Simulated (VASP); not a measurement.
A run of VASP 6.6.1 is set up as follows.

INCAR

```
PREC = Accurate
ENCUT = 500
EDIFF = 1E-7
ISMEAR = -1
SIGMA = 0.1
LREAL = False
LASPH = True
NELM = 120
ALGO = Normal
ISIF = 3
LWAVE = False
LCHARG = False
GGA = PE
IBRION = 2
NSW = 60
EDIFFG = -0.03
GGA_COMPAT = False
NELMIN = 4
```

Contents of KPOINTS:

```
Automatic mesh
0
Gamma
  9 9 9
```

POSCAR

```
HfB
1.0
    0.0000000000      2.4168589667      2.4168589667
    2.4168589667      0.0000000000      2.4168589667
    2.4168589667      2.4168589667      0.0000000000
Hf B
1 1
Direct
    0.0000000000      0.0000000000      0.0000000000
    0.5000000000      0.5000000000      0.5000000000
```

Potentials or basis: VASP PAW PBE potentials, release 64 (Hf_pv, B).

The run is started by

```sh
$ cat potpaw_PBE.64/Hf_pv/POTCAR potpaw_PBE.64/B/POTCAR > POTCAR
$ mpirun -np 1 vasp_std > vasp.out
```

(1) Predict the band gap on the k mesh.

## Answers

(1) zero (an odd number of electrons rules out a gap without spin polarisation).

Caveat: the relaxation stopped at its first step, so nothing moved; spin-orbit coupling is left out, which moves the levels of the heavy elements; an odd number of electrons without spin polarisation forces a metal; a magnetic or distorted state may lie lower.

Time and hardware: the PBE cell relaxation behind this (2 atoms in its input) took 7.5 s on one MPI rank of Intel Xeon 8481C. The host was shared, so the time is rough.
